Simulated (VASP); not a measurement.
# GaP (P1) in VASP: relaxation of the atoms with PBEsol

Aim: the relaxation of the atoms of GaP with PBEsol.

Everything below comes from runs of VASP 6.6.1. Logs are shortened: lines on timing, memory, paths and dates and some standing lists are left out, and cuts for length are marked.

## (1) The cell of the first run

The typed cell holds 2 atoms: a = 3.854 Å, b = 3.854 Å, c = 3.854 Å, α = 60.00°, β = 60.00°, γ = 60.00°.

## (2) Relaxation of the atoms, PBEsol

INCAR reads:

```
ALGO = Normal
EDIFF = 1E-7
EDIFFG = -0.05
ENCUT = 520
GGA = PS
IBRION = 2
ISIF = 2
ISMEAR = 0
LASPH = T
LCHARG = F
LREAL = F
LWAVE = F
NELM = 100
NSW = 80
PREC = Accurate
SIGMA = 0.01
```

KPOINTS reads:

```
k-points
0
Gamma
  5 5 5
```

POSCAR reads:

```
GaP
1.0
    0.0000000000      2.7252500000      2.7252500000
    2.7252500000      0.0000000000      2.7252500000
    2.7252500000      2.7252500000      0.0000000000
Ga P
1 1
Direct
    0.0152157926      0.0293814221     -0.0212862476
    0.2678349059      0.2611987813      0.2341760994
```

Potentials or basis: VASP PAW PBE potentials, release 64 (Ga_d, P).

Launch:

```
$ cat potpaw_PBE.64/Ga_d/POTCAR potpaw_PBE.64/P/POTCAR > POTCAR
$ mpirun -np 1 vasp_std > vasp.out
```

OUTCAR:

```text
EDIFF = 1E-7
   EDIFFG = -0.05
   ENCUT = 520
   GGA = PS
   IBRION = 2
   ISIF = 2
   ISMEAR = 0
   LASPH = T
   LREAL = F
   NELM = 100
   NSW = 80
   PREC = Accurate

 ion  position               nearest neighbor table
   1  0.015  0.029  0.979-   2 2.33   2 2.34   2 2.35   2 2.42
   2  0.268  0.261  0.234-   1 2.33   1 2.34   1 2.35   1 2.42

  LATTYP: Found a face centered cubic cell.
 ALAT       =     5.4505000000

  Lattice vectors:

 A1 = (   0.0000000000,   2.7252500000,   2.7252500000)
 A2 = (   2.7252500000,   0.0000000000,   2.7252500000)
 A3 = (   2.7252500000,   2.7252500000,   0.0000000000)

Analysis of symmetry for initial positions (statically):
=====================================================================
 Subroutine PRICEL returns:
 Original cell was already a primitive cell.

 Routine SETGRP: Setting up the symmetry group for a
 face centered cubic supercell.

 Subroutine GETGRP returns: Found  1 space group operations
 (whereof  1 operations were pure point group operations)
 out of a pool of 48 trial point group operations.

The static configuration has the point symmetry C_1 .

Analysis of symmetry for dynamics (positions and initial velocities):
=====================================================================
 Subroutine PRICEL returns:
 Original cell was already a primitive cell.

 Routine SETGRP: Setting up the symmetry group for a
 face centered cubic supercell.

 Subroutine GETGRP returns: Found  1 space group operations
 (whereof  1 operations were pure point group operations)
 out of a pool of 48 trial point group operations.

The dynamic configuration has the point symmetry C_1 .

 Subroutine INISYM returns: Found  1 space group operations
 (whereof  1 operations are pure point group operations),
 and found     1 'primitive' translations

----------------------------------------------------------------------------------------

                                     Primitive cell

  volume of cell :      40.4808

  direct lattice vectors                    reciprocal lattice vectors
     0.000000000  2.725250000  2.725250000    -0.183469406  0.183469406  0.183469406
     2.725250000  0.000000000  2.725250000     0.183469406 -0.183469406  0.183469406
     2.725250000  2.725250000  0.000000000     0.183469406  0.183469406 -0.183469406

  length of vectors
     3.854085511  3.854085511  3.854085511     0.317778334  0.317778334  0.317778334

  position of ions in fractional coordinates (direct lattice)
     0.015215793  0.029381422  0.978713752
     0.267834906  0.261198781  0.234176099

  ion indices of the primitive-cell ions
   primitive index   ion index
                 1           1
                 2           2

----------------------------------------------------------------------------------------

 KPOINTS: k-points

Automatic generation of k-mesh.
 Grid dimensions read from file:
 generate k-points for:    5    5    5

 Generating k-lattice:

  Cartesian coordinates                     Fractional coordinates (reciprocal lattice)
    -0.036693881  0.036693881  0.036693881     0.200000000  0.000000000  0.000000000
     0.036693881 -0.036693881  0.036693881     0.000000000  0.200000000  0.000000000
     0.036693881  0.036693881 -0.036693881     0.000000000  0.000000000  0.200000000

  Length of vectors
     0.063555667  0.063555667  0.063555667

  Shift w.r.t. Gamma in fractional coordinates (k-lattice)
     0.000000000  0.000000000  0.000000000

 Subroutine IBZKPT returns following result:
 ===========================================

 Found     63 irreducible k-points:

 Following reciprocal coordinates:
            Coordinates               Weight
  0.000000  0.000000  0.000000      1.000000
  0.200000  0.000000  0.000000      2.000000
  0.000000  0.200000  0.000000      2.000000
  0.000000  0.000000  0.200000      2.000000
  0.200000  0.200000  0.200000      2.000000
  0.400000  0.000000  0.000000      2.000000
[... 16 lines left out ...]
  0.200000  0.400000  0.400000      2.000000
  0.400000  0.000000  0.200000      2.000000
 [... further k-points ...]
   k-points           NKPTS =     63   k-points in BZ     NKDIM =     63   number of bands    NBANDS=     13
   number of dos      NEDOS =    301   number of ions     NIONS =      2
   total plane-waves  NPLWV =  27000
   dimension x,y,z NGX =    30 NGY =   30 NGZ =   30
   dimension x,y,z NGXF=    60 NGYF=   60 NGZF=   60
   ions per type =               1   1
   NGX,Y,Z   is equivalent  to a cutoff of  12.94, 12.94, 12.94 a.u.
   NGXF,Y,Z  is equivalent  to a cutoff of  25.88, 25.88, 25.88 a.u.
 SYSTEM =  unknown system
   PREC   = accura    normal or accurate (medium, high low for compatibility)
   ISTART =      0    job   : 0-new  1-cont  2-samecut
   ICHARG =      2    charge: 1-file 2-atom 10-const
   ISPIN  =      1    spin polarized calculation?
   LNONCOLLINEAR =      F non collinear calculations
   LSORBIT =      F    spin-orbit coupling
   LASPH  =      T    aspherical Exc in radial PAW
   ENCUT  =  520.0 eV  38.22 Ry    6.18 a.u.   7.17  7.17  7.17*2*pi/ulx,y,z
   NELM   =    100;   NELMIN=  2; NELMDL= -5     # of ELM steps
   EDIFF  = 0.1E-06   stopping-criterion for ELM
   LREAL  =      F    real-space projection
   EDIFFG = -.5E-01   stopping-criterion for IOM
   NSW    =     80    number of steps for IOM
   IBRION =      2    ionic relax: 0-MD 1-quasi-New 2-CG
   NFREE  =      1    steps in history (QN), initial steepest desc. (CG)
   ISIF   =      2    stress and relaxation
   ISYM   =      2    0-nonsym 1-usesym 2-fastsym
   POTIM  = 0.5000    time-step for ionic-motion
   TEBEG  =    0.0;   TEEND  =   0.0 temperature during run
   PSTRESS=    0.0 pullay stress
   NELECT =      18.0000    total number of electrons
   NUPDOWN=      -1.0000    fix difference up-down
   EMIN   =  10.00;   EMAX   =-10.00  energy-range for DOS
   EFERMI =   0.00;   METHOD = LEGACY
   ISMEAR =     0;   SIGMA  =   0.01  broadening in eV -4-tet -1-fermi 0-gaus
   EFERMI_NEDOS =   21; number of points for ismear=-14 and -15
   IALGO  =     38    algorithm
   IMIX   =      4    mixing-type and parameters
     AMIX     =   0.40;   BMIX     =  1.00
     AMIX_MAG =   1.60;   BMIX_MAG =  1.00
  volume/ion in A,a.u.               =      20.24       136.59
  Fermi-wavevector in a.u.,A,eV,Ry     =   1.249538  2.361284 21.243377  1.561344
  Thomas-Fermi vector in A             =   2.383574
   LORBIT       =      0    0 simple, 1 ext, 2 COOP (PROOUT), +10 PAW based schemes
   GGA     = PS    functional components
   LHFCALC =     F    Hartree Fock is set to
   AEXX    =    0.0000 exact exchange contribution
   IVDW    =     0    specifies the selected vdW correction
   LEPSILON=     F    determine dielectric tensor
   LRPA    =     F    only Hartree local field effects (RPA)
 conjugate gradient relaxation of ions
 non-spin polarized calculation
 Gauss-broadening in eV      SIGMA  =   0.01
  energy-cutoff  :      520.00
  volume of cell :       40.48
 maximum number of plane-waves:      1103
 NGX is ok and might be reduce to    30
   NGX = 15   NGY = 15   NGZ = 15

--------------------------------------- Ionic step        1  -------------------------------------------

 number of electron      18.0000003 magnetization

 Free energy of the ion-electron system (eV)
  ---------------------------------------------------
  ext. energy  EPLUGINS =         0.00000000
  ---------------------------------------------------
  free energy    TOTEN  =        -9.85792091 eV

  energy without entropy =       -9.85792091  energy(sigma->0) =       -9.85792091

------------------------ aborting loop because EDIFF is reached ----------------------------------------

  FORCE on cell =-STRESS in cart. coord.  units (eV):
  Direction    XX          YY          ZZ          XY          YZ          ZX
  --------------------------------------------------------------------------------------
  -------------------------------------------------------------------------------------
  Total       -0.0976262     -0.0900288     -0.1038520      0.2889820      0.2294630     -0.1258710
  in kB       -3.8639179     -3.5632222     -4.1103289     11.4375318      9.0818487     -4.9818088
  external PRESSURE =      -3.8458230 kB  Pullay stress =       0.0000000 kB
[... 57 lines left out ...]
  energy  without entropy=       -9.8738284154  energy(sigma->0) =       -9.87382842

--------------------------------------- Ionic step        3  -------------------------------------------

 number of electron      17.9999993 magnetization

 Free energy of the ion-electron system (eV)
  ---------------------------------------------------
  ext. energy  EPLUGINS =         0.00000000
  ---------------------------------------------------
  free energy    TOTEN  =        -9.87409228 eV

  energy without entropy =       -9.87409228  energy(sigma->0) =       -9.87409228

 E-fermi :   4.6730     XC(G=0): -10.0140

 val. band max:        4.5969492792   @ k =   0.0000   0.0000   0.0000
 cond. band min:       6.0573048173   @ k =   0.4000   0.0000   0.4000
 fundamental gap:      1.4603555381
 Fermi energy:         4.6729709336

 k-point     1 :       0.0000    0.0000    0.0000
  band No.  band energies     occupation
      1      -9.9735      2.00000
      2      -9.9730      2.00000
      3      -9.9726      2.00000
      4      -9.8729      2.00000
      5      -9.8729      2.00000
      6      -7.9405      2.00000
      7       4.5778      2.00000
      8       4.5874      2.00000
      9       4.5969      2.00000
     10       6.3330      0.00000
     11       8.3958      0.00000
     12       8.4012      0.00000
     13       8.4066      0.00000
[... 353 lines left out ...]
 k-point    24 :       0.4000    0.0000    0.2000
  band No.  band energies     occupation
      1     -10.0536      2.00000
      2      -9.9401      2.00000
      3      -9.9346      2.00000
      4      -9.8866      2.00000
      5      -9.8607      2.00000
      6      -6.2175      2.00000
      7      -0.7081      2.00000
      8       2.1575      2.00000
      9       2.7516      2.00000
     10       7.1497      0.00000
     11       8.9996      0.00000
     12      10.4412      0.00000
     13      11.1142      0.00000

 [... further k-points ...]

------------------------ aborting loop because EDIFF is reached ----------------------------------------

  FORCE on cell =-STRESS in cart. coord.  units (eV):
  Direction    XX          YY          ZZ          XY          YZ          ZX
  --------------------------------------------------------------------------------------
  -------------------------------------------------------------------------------------
  Total       -0.1266920     -0.1268012     -0.1267867     -0.0093587     -0.0004069     -0.0205816
  in kB       -5.0143056     -5.0186287     -5.0180527     -0.3704058     -0.0161054     -0.8145912
  external PRESSURE =      -5.0169957 kB  Pullay stress =       0.0000000 kB
[... 17 lines left out ...]
  FREE ENERGIE OF THE ION-ELECTRON SYSTEM (eV)
  ---------------------------------------------------
  free  energy   TOTEN  =        -9.8740922766 eV

  energy  without entropy=       -9.8740922766  energy(sigma->0) =       -9.87409228

 reached required accuracy - stopping structural energy minimisation
```

Run time: 2 min. Hardware: 1 thread of Intel Xeon 8259CL, shared host; peak memory 0.19 GiB.

Results:

* Free energy: -9.8741 eV
* Energy gained by relaxing: 8.1 meV/atom
* Ionic steps: 3
* Pressure after relaxing: -0.5 GPa
* Largest force after relaxing: 0.031 eV/Å
* Band gap on the k mesh: 1.46 eV (least direct gap 1.74 eV)

Forces in eV/Å, atoms in the order of the input:
```
Ga   0.000  0.028  0.012
P    0.000 -0.028 -0.012
```

Stress tensor (GPa, compression positive):
```
-0.50 -0.04 -0.08
-0.04 -0.50  0.00
-0.08  0.00 -0.50
```

Step by step:
| step | energy change (eV) | largest force (eV/Å) | pressure (GPa) |
| --- | --- | --- | --- |
| 1 | 0.0000 | 0.5346 | -0.38 |
| 2 | -0.0159 | 0.0778 | -0.50 |
| 3 | -0.0162 | 0.0309 | -0.50 |

Final structure:
```
Ga P
1.0
     0.00000    2.72525    2.72525
     2.72525    0.00000    2.72525
     2.72525    2.72525    0.00000
Ga P
1 1
Direct
  0.01615 0.02044 0.98129
  0.26690 0.27014 0.23160
```

Levels at points of the mesh, in eV from the valence-band top:
```csv
k point,band 6,band 7,band 8,band 9,band 10,band 11,band 12,band 13
"(0.00, 0.00, 0.00)",-12.54,-0.02,-0.01,0.00,1.74,3.80,3.80,3.81
```

Caveat: the PAW data sets were made with another functional, which shifts forces and pressure a little; the relaxation stopped at a loose force limit of 0.05 eV/Å, so its end isn't a converged minimum. A k mesh can miss the band edges.
